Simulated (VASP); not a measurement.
The system is MoSeS.

```
Mo Se S
1.0
     3.24150    0.00000    0.00000
    -1.62075    2.80722    0.00000
     0.00000    0.00000   12.87185
Mo Se S
2 2 2
Direct
  0.00000 0.00000 0.26252
  0.00000 0.00000 0.73748
  0.66667 0.33333 0.86874
  0.33333 0.66667 0.13126
  0.33333 0.66667 0.38065
  0.66667 0.33333 0.61935
```

Base run:

| Property | Result |
| --- | --- |
| Program | VASP 6.6.1 |
| Functional | PBEsol |
| Potentials or basis | VASP PAW PBE potentials, release 64 (Mo_sv, Se, S) |
| Cutoff | 500 eV |
| k mesh | 6 × 6 × 2 |
| Occupations | gaussian, width 0.01 eV |
| Spin | no spin polarisation |

Its results: band gap on the k mesh 0.76 eV (least direct gap 1.56 eV); pressure -2.0 GPa; largest force 0.161 eV/Å.

Problem. The run is repeated on the same cell with these changes: functional from PBEsol to r2SCAN; cutoff from 500 eV to 550 eV. What comes out?

Solution. Band gap on the k mesh 0.91 eV (least direct gap 1.65 eV); pressure 1.3 GPa; largest force 0.044 eV/Å.

Caveats: the PAW data sets were made with another functional, which shifts forces and pressure a little; this functional lacks dispersion, which binds layers or chains, so the pressure and a relaxed spacing across them are unreliable (at least some runs).

A k mesh can miss the band edges.

Wall-clock times with 6 atoms in the input: PBEsol single point, 69 s on one MPI rank of Intel Xeon (Emerald Rapids); r2SCAN single point, 6.4 min on one MPI rank of Intel Xeon 8481C. Launch command: `mpirun -np 1 vasp_std > vasp.out`. Each time covers all that its run computed. The hosts were shared with other jobs.
